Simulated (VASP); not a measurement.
# Zr2HS4 in VASP: single point with PBE+D3(BJ)

Aim: the single point of Zr2HS4 with PBE+D3(BJ).

All numbers are computed with VASP 6.6.1; they aren't measurements. Logs are shortened: lines on timing, memory, paths and dates and some standing lists are left out, and cuts for length are marked.

## Step 1: The cell of the first run

The cell holds a slab with vacuum, 14 atoms: a = 7.298 Å, b = 7.298 Å, c = 20.917 Å, α = 90.00°, β = 90.00°, γ = 120.00°.

## Step 2: Single point, PBE+D3(BJ)

Contents of INCAR:

```
  PREC = Accurate
  ENCUT = 400
  EDIFF = 1E-6
  ISMEAR = 0
  SIGMA = 0.05
  LREAL = F
  LASPH = T
  NELM = 120
  ALGO = Normal
  ISIF = 2
  LWAVE = F
  LCHARG = T
  LDIPOL = T
  IDIPOL = 3
  DIPOL = 0.5 0.5 0.283
  GGA = PE
  IVDW = 12
  LELF = T
  LVHAR = T
  LVACPOTAV = T
  NBANDS = 62
  GGA_COMPAT = F
  NELMDL = -8
```

Contents of KPOINTS:

```
regular mesh
0
Gamma
  6 6 1
```

Contents of POSCAR:

```
Zr2HS4
1.0
    7.2976778227      0.0000000000      0.0000000000
   -3.6488389114      6.3199743831      0.0000000000
    0.0000000000      0.0000000000     20.9171506047
S Zr H
8 4 2
Direct
    0.3333333333      0.1666666667      0.1912306354
    0.3333333333      0.6666666667      0.1912306354
    0.8333333333      0.1666666667      0.1912306354
    0.8333333333      0.6666666667      0.1912306354
    0.1666666667      0.3333333333      0.3306927762
    0.1666666667      0.8333333333      0.3306927762
    0.6666666667      0.3333333333      0.3306927762
    0.6666666667      0.8333333333      0.3306927762
    0.0000000000      0.0000000000      0.2609617058
    0.0000000000      0.5000000000      0.2609617058
    0.5000000000      0.0000000000      0.2609617058
    0.5000000000      0.5000000000      0.2609617058
    0.3076212038      0.6923787962      0.4134000260
    0.3590454629      0.6409545371      0.4134000260
```

Potentials or basis: VASP PAW PBE potentials, release 64 (S, Zr_sv, H).

Started as:

```sh
$ cat potpaw_PBE.64/S/POTCAR potpaw_PBE.64/Zr_sv/POTCAR potpaw_PBE.64/H/POTCAR > POTCAR
$ mpirun -np 1 vasp_std > vasp.out
```

OUTCAR:

```text
PREC = Accurate
   ENCUT = 400
   EDIFF = 1E-6
   ISMEAR = 0
   LREAL = F
   LASPH = T
   NELM = 120
   ISIF = 2
   GGA = PE
   IVDW = 12
   NELMDL = -8
 IVDW          = 12

 ion  position               nearest neighbor table
   1  0.333  0.167  0.191-   9 2.56  12 2.56  11 2.56
   2  0.333  0.667  0.191-  10 2.56  11 2.56  12 2.56
   3  0.833  0.167  0.191-  11 2.56  10 2.56   9 2.56
   4  0.833  0.667  0.191-  12 2.56   9 2.56  10 2.56
   5  0.167  0.333  0.331-  12 2.56   9 2.56  10 2.56
   6  0.167  0.833  0.331-  11 2.56  10 2.56   9 2.56
   7  0.667  0.333  0.331-  10 2.56  11 2.56  12 2.56
   8  0.667  0.833  0.331-   9 2.56  12 2.56  11 2.56
   9  0.000  0.000  0.261-   1 2.56   8 2.56   5 2.56   4 2.56   6 2.56   3 2.56  12 3.65  12 3.65
                            11 3.65  11 3.65  10 3.65  10 3.65
  10  0.000  0.500  0.261-   2 2.56   7 2.56   6 2.56   3 2.56   4 2.56   5 2.56  11 3.65  11 3.65
                            12 3.65  12 3.65   9 3.65   9 3.65
  11  0.500  0.000  0.261-   3 2.56   6 2.56   2 2.56   7 2.56   1 2.56   8 2.56  10 3.65  10 3.65
                             9 3.65   9 3.65  12 3.65  12 3.65
  12  0.500  0.500  0.261-   4 2.56   5 2.56   1 2.56   8 2.56   7 2.56   2 2.56   9 3.65   9 3.65
                            10 3.65  10 3.65  11 3.65  11 3.65
  13  0.308  0.692  0.413-  14 0.65
  14  0.359  0.641  0.413-  13 0.65

  LATTYP: Found a hexagonal cell.
 ALAT       =     7.2976778227
 C/A-ratio  =     2.8662748771

  Lattice vectors:

 A1 = (   7.2976778227,   0.0000000000,   0.0000000000)
 A2 = (  -3.6488389114,   6.3199743831,   0.0000000000)
 A3 = (   0.0000000000,   0.0000000000,  20.9171506047)

Analysis of symmetry for initial positions (statically):
=====================================================================
 Subroutine PRICEL returns:
 Original cell was already a primitive cell.

 Routine SETGRP: Setting up the symmetry group for a
 hexagonal supercell.

 Subroutine GETGRP returns: Found  2 space group operations
 (whereof  2 operations were pure point group operations)
 out of a pool of 24 trial point group operations.

The static configuration has the point symmetry C_1h.

Analysis of symmetry for dynamics (positions and initial velocities):
=====================================================================
 Subroutine PRICEL returns:
 Original cell was already a primitive cell.

 Routine SETGRP: Setting up the symmetry group for a
 hexagonal supercell.

 Subroutine GETGRP returns: Found  2 space group operations
 (whereof  2 operations were pure point group operations)
 out of a pool of 24 trial point group operations.

The dynamic configuration has the point symmetry C_1h.

 Subroutine INISYM returns: Found  2 space group operations
 (whereof  2 operations are pure point group operations),
 and found     1 'primitive' translations

----------------------------------------------------------------------------------------

                                     Primitive cell

  volume of cell :     964.7228

  direct lattice vectors                    reciprocal lattice vectors
     7.297677823  0.000000000  0.000000000     0.137029891  0.079114245  0.000000000
    -3.648838911  6.319974383  0.000000000     0.000000000  0.158228489  0.000000000
     0.000000000  0.000000000 20.917150605     0.000000000  0.000000000  0.047807659

  length of vectors
     7.297677823  7.297677823 20.917150605     0.158228489  0.158228489  0.047807659

  position of ions in fractional coordinates (direct lattice)
     0.333333333  0.166666667  0.191230635
     0.333333333  0.666666667  0.191230635
     0.833333333  0.166666667  0.191230635
     0.833333333  0.666666667  0.191230635
     0.166666667  0.333333333  0.330692776
     0.166666667  0.833333333  0.330692776
     0.666666667  0.333333333  0.330692776
     0.666666667  0.833333333  0.330692776
     0.000000000  0.000000000  0.260961706
     0.000000000  0.500000000  0.260961706
     0.500000000  0.000000000  0.260961706
     0.500000000  0.500000000  0.260961706
     0.307621204  0.692378796  0.413400026
[... 36 lines left out ...]

  Shift w.r.t. Gamma in fractional coordinates (k-lattice)
     0.000000000  0.000000000  0.000000000

 Subroutine IBZKPT returns following result:
 ===========================================

 Found     13 irreducible k-points:

 Following reciprocal coordinates:
            Coordinates               Weight
  0.000000  0.000000  0.000000      1.000000
  0.166667  0.000000  0.000000      4.000000
 -0.166667  0.166667  0.000000      2.000000
  0.333333  0.000000  0.000000      4.000000
 -0.333333  0.333333  0.000000      2.000000
  0.500000  0.000000  0.000000      2.000000
  0.500000  0.500000  0.000000      1.000000
  0.166667  0.166667  0.000000      2.000000
 -0.166667  0.333333  0.000000      4.000000
  0.333333  0.166667  0.000000      4.000000
 -0.166667  0.500000  0.000000      4.000000
  0.500000  0.333333  0.000000      4.000000
  0.333333  0.333333  0.000000      2.000000
   k-points           NKPTS =     13   k-points in BZ     NKDIM =     13   number of bands    NBANDS=     62
   number of dos      NEDOS =    301   number of ions     NIONS =     14
   total plane-waves  NPLWV = 322560
   dimension x,y,z NGX =    48 NGY =   48 NGZ =  140
   dimension x,y,z NGXF=    96 NGYF=   96 NGZF=  280
   ions per type =               8   4   2
   NGX,Y,Z   is equivalent  to a cutoff of  10.93, 10.93, 11.13 a.u.
   NGXF,Y,Z  is equivalent  to a cutoff of  21.87, 21.87, 22.25 a.u.
 SYSTEM =  unknown system
   PREC   = accura    normal or accurate (medium, high low for compatibility)
   ISTART =      0    job   : 0-new  1-cont  2-samecut
   ICHARG =      2    charge: 1-file 2-atom 10-const
   ISPIN  =      1    spin polarized calculation?
   LNONCOLLINEAR =      F non collinear calculations
   LSORBIT =      F    spin-orbit coupling
   LASPH  =      T    aspherical Exc in radial PAW
   ENCUT  =  400.0 eV  29.40 Ry    5.42 a.u.  11.90 11.90 34.11*2*pi/ulx,y,z
   NELM   =    120;   NELMIN=  2; NELMDL= -8     # of ELM steps
   EDIFF  = 0.1E-05   stopping-criterion for ELM
   LREAL  =      F    real-space projection
   EDIFFG = 0.1E-04   stopping-criterion for IOM
   NSW    =      0    number of steps for IOM
   IBRION =     -1    ionic relax: 0-MD 1-quasi-New 2-CG
   NFREE  =      0    steps in history (QN), initial steepest desc. (CG)
   ISIF   =      2    stress and relaxation
   ISYM   =      2    0-nonsym 1-usesym 2-fastsym
   POTIM  = 0.5000    time-step for ionic-motion
   TEBEG  =    0.0;   TEEND  =   0.0 temperature during run
   PSTRESS=    0.0 pullay stress
   NELECT =      98.0000    total number of electrons
   NUPDOWN=      -1.0000    fix difference up-down
   EMIN   =  10.00;   EMAX   =-10.00  energy-range for DOS
   EFERMI =   0.00;   METHOD = LEGACY
   ISMEAR =     0;   SIGMA  =   0.05  broadening in eV -4-tet -1-fermi 0-gaus
   EFERMI_NEDOS =   21; number of points for ismear=-14 and -15
   IALGO  =     38    algorithm
   IMIX   =      4    mixing-type and parameters
     AMIX     =   0.40;   BMIX     =  1.00
     AMIX_MAG =   1.60;   BMIX_MAG =  1.00
  volume/ion in A,a.u.               =      68.91       465.02
  Fermi-wavevector in a.u.,A,eV,Ry     =   0.763864  1.443494  7.938838  0.583488
  Thomas-Fermi vector in A             =   1.863639
   LORBIT       =      0    0 simple, 1 ext, 2 COOP (PROOUT), +10 PAW based schemes
   GGA     = PE    functional components
   LHFCALC =     F    Hartree Fock is set to
   AEXX    =    0.0000 exact exchange contribution
   IVDW    =    12    specifies the selected vdW correction
   LEPSILON=     F    determine dielectric tensor
   LRPA    =     F    only Hartree local field effects (RPA)
 non-spin polarized calculation
 Gauss-broadening in eV      SIGMA  =   0.05
  energy-cutoff  :      400.00
  volume of cell :      964.72
 maximum number of plane-waves:     17598
   NGX = 23   NGY = 23   NGZ = 69

 dipolmoment           0.000000      0.000000      0.006707 electrons x Angstroem

 number of electron      98.0000015 magnetization

 dipolmoment           0.000000      0.000000     -0.012806 electrons x Angstroem

 Free energy of the ion-electron system (eV)
  ---------------------------------------------------
  ext. energy  EPLUGINS =         0.00000000
  ---------------------------------------------------
  free energy    TOTEN  =       -92.01819960 eV

  energy without entropy =      -92.01819960  energy(sigma->0) =      -92.01819960

 E-fermi :  -3.0326     XC(G=0):  -3.2410

 val. band max:       -3.2740629216   @ k =   0.0000   0.0000   0.0000
 cond. band min:      -2.1709956104   @ k =   0.0000   0.0000   0.0000
 fundamental gap:      1.1030673111
 Fermi energy:        -3.0326471840

 k-point     1 :       0.0000    0.0000    0.0000
  band No.  band energies     occupation
      1     -52.1132      2.00000
      2     -52.0940      2.00000
      3     -52.0929      2.00000
      4     -52.0917      2.00000
      5     -30.2981      2.00000
      6     -30.2958      2.00000
[... 821 lines left out ...]
     60       0.2936      0.00000
     61       0.3160      0.00000
 [bands above 61 left out]

------------------------ aborting loop because EDIFF is reached ----------------------------------------

 Edisp (eV)   -3.06957

 E8    (eV) :    -1.3738

  FORCE on cell =-STRESS in cart. coord.  units (eV):
  Direction    XX          YY          ZZ          XY          YZ          ZX
  --------------------------------------------------------------------------------------
  -------------------------------------------------------------------------------------
  Total       2.39067     0.82795     0.83634    -1.35335     0.02045    -0.03542
  in kB       3.97034     1.37503     1.38896    -2.24760     0.03396    -0.05883
  external pressure =        2.24 kB  Pullay stress =        0.00 kB

 VOLUME and BASIS-vectors are now :
 -----------------------------------------------------------------------------
  energy-cutoff  :      400.00
  volume of cell :      964.72
      direct lattice vectors                 reciprocal lattice vectors
     7.297677823  0.000000000  0.000000000     0.137029891  0.079114245  0.000000000
    -3.648838911  6.319974383  0.000000000     0.000000000  0.158228489  0.000000000
     0.000000000  0.000000000 20.917150605     0.000000000  0.000000000  0.047807659

 POSITION                                       TOTAL-FORCE (eV/Angst)
 -----------------------------------------------------------------------------------
      1.82442      1.05333      4.00000         0.006583      0.000092     -0.021547
     -0.00000      4.21332      4.00000        -0.003272      0.001889      0.010258
      5.47326      1.05333      4.00000        -0.003575      0.002064     -0.019081
      3.64884      4.21332      4.00000         0.003211     -0.005747     -0.021547
      0.00000      2.10666      6.91715        -0.005602     -0.133928     -0.142349
     -1.82442      5.26665      6.91715        -0.114688      0.066215     -0.123710
      3.64884      2.10666      6.91715        -0.000179      0.000103      0.031527
      1.82442      5.26665      6.91715         0.113184      0.071816     -0.142349
      0.00000      0.00000      5.45858        -0.017249      0.009959     -0.026094
     -1.82442      3.15999      5.45858         0.021241     -0.009408     -0.018888
      3.64884      0.00000      5.45858         0.018768     -0.013691     -0.018888
      1.82442      3.15999      5.45858        -0.011960      0.006905     -0.022367
     -0.28146      4.37582      8.64715        -4.189140      2.418601      0.254648
      0.28146      4.05082      8.64715         4.182678     -2.414870      0.260386
 -----------------------------------------------------------------------------------
    total drift:                               -0.000003      0.000002      0.000631

  FREE ENERGIE OF THE ION-ELECTRON SYSTEM (eV)
  ---------------------------------------------------
  free  energy   TOTEN  =       -95.0877680567 eV

  energy  without entropy=      -95.0877680567  energy(sigma->0) =      -95.08776806

 vacuum level on the upper side and lower side of the slab         3.087         3.137
```

Run time: 25 min. Hardware: 1 thread of Oxide Virtual Turin-like, shared host; peak memory 0.85 GiB.

What came out:

* Free energy: -95.0878 eV
* Largest force: 4.844 eV/Å
* Band gap on the k mesh: 1.10 eV
* Dispersion energy per atom: -0.219 eV

Forces on the atoms (eV/Å):
```
S    0.007  0.000 -0.022
S   -0.003  0.002  0.010
S   -0.004  0.002 -0.019
S    0.003 -0.006 -0.022
S   -0.006 -0.134 -0.142
S   -0.115  0.066 -0.124
S    0.000  0.000  0.032
S    0.113  0.072 -0.142
Zr  -0.017  0.010 -0.026
Zr   0.021 -0.009 -0.019
Zr   0.019 -0.014 -0.019
Zr  -0.012  0.007 -0.022
H   -4.189  2.419  0.255
H    4.183 -2.415  0.260
```

Levels at points of the mesh, in eV from the valence-band top:
| k point | band 47 | band 48 | band 49 | band 50 | band 51 | band 52 |
| --- | --- | --- | --- | --- | --- | --- |
| (0.00, 0.00, 0.00) | -0.71 | 0.00 | 0.00 | 1.10 | 1.11 | 1.13 |
| (0.50, 0.00, 0.00) | -0.84 | -0.50 | -0.46 | 1.49 | 1.50 | 2.28 |
| (0.50, 0.50, 0.00) | -0.85 | -0.51 | -0.46 | 1.49 | 1.50 | 2.28 |
